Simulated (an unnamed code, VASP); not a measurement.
# One calculation of HfN, two programs

File INCAR:

```
PREC     = Accurate       # precision mode
ENCUT    = 520            # plane-wave cutoff, eV
EDIFF    = 1E-7           # SCF threshold, eV
ISMEAR   = 0              # smearing method
SIGMA    = 0.15           # smearing width, eV
LREAL    = False          # projectors in reciprocal space
LASPH    = True           # aspherical terms in the spheres
NELM     = 60             # most SCF steps
ALGO     = Normal         # electronic algorithm
ISIF     = 2              # what is computed and relaxed
LWAVE    = False          # write WAVECAR
LCHARG   = True           # write CHGCAR
GGA      = PS             # functional
LELF     = True           # ELF
LVHAR    = True         
NBANDS   = 23             # bands
```

Contents of KPOINTS:

```
Automatic mesh
0
Gamma
  18 18 12
```

POSCAR

```
HfN
1.0
    0.0000000000     -2.4335341244     -2.4335341244
    0.0000000000      2.4335341244     -2.4335341244
    4.8670682487      0.0000000000      0.0000000000
Hf N
2 2
Direct
    0.4537709380      0.4537709380      0.5000000000
    0.0462290620      0.0462290620      0.0000000000
   -0.0356235834      0.5356235834      0.2500000000
    0.5356235834     -0.0356235834      0.7500000000
```

Input for the unnamed code:

```yaml
crystal:
  lattice:
    - [0.0, -2.4335341244, -2.4335341244]
    - [0.0, 2.4335341244, -2.4335341244]
    - [4.8670682487, 0.0, 0.0]
  atoms:
    - { symbol: Hf, position: [0.453770938, 0.453770938, 0.5] }
    - { symbol: Hf, position: [0.046229062, 0.046229062, 0.0] }
    - { symbol: "N", position: [-0.0356235834, 0.5356235834, 0.25] }
    - { symbol: "N", position: [0.5356235834, -0.0356235834, 0.75] }
basis:
  ecutwfc: 420
kpoints:
  mp_grid: { grid: [18, 18, 12] }
hamiltonian:
  xc: pbesol
scf:
  occupations: { method: gaussian, width: 0.15 }
output:
  forces: true
  stress: true
  eigenvalues: true
```

Change from the starting cell: mode 4 (121.3 1/cm) frozen in, largest displacement +0.225 Å.

Alike in both runs: task single point; functional PBEsol; k mesh 18 × 18 × 12; occupations gaussian, width 0.15 eV; no spin polarisation.

|  | VASP | unnamed code |
| --- | --- | --- |
| version | VASP 6.6.1 | unnamed code |
| potentials or method | VASP PAW PBE potentials, release 64 (Hf_pv, N) | scalar-relativistic, plane waves, PAW |
| plane-wave cutoff (eV) | 520 | 420 |
| valence electrons in the cell | 30 | 62 |

```csv
,VASP,unnamed code,unnamed code less VASP
gap on the k mesh at the Fermi level (eV),none,none,-
pressure (GPa),-2.1,-1.2,+0.86
"traceless stress, the component that is largest in VASP (GPa)",2.69,2.63,-0.062
rms of the force components (eV/Å),0.928,0.921,-0.0071
```

VASP's potentials were made for PBE, not for PBEsol. Atom by atom the forces differ by 0.010 eV/Å (rms over components). A gap of «none» marks a metal or a gap that the smearing closes. VASP's potentials hold 30 valence electrons a cell and the unnamed code's 62, so a difference there can come from the potentials and not from the codes.

Spin-orbit coupling is off throughout.

Cost of the runs:

- unnamed code: 57 s of wall time on 2 threads of an Intel Xeon Platinum 8259CL (Skylake/Cascade Lake), started by `dft run input.yaml --threads 2 --pin off --max-ram 5120MiB --backend cpu --events-out ev --progress --plain --runs-dir out`.

Each time is that of a single run on a shared host, so it is rough. A run may also have computed things that aren't shown. The unnamed code was a development build. These times show the scale of the cost.
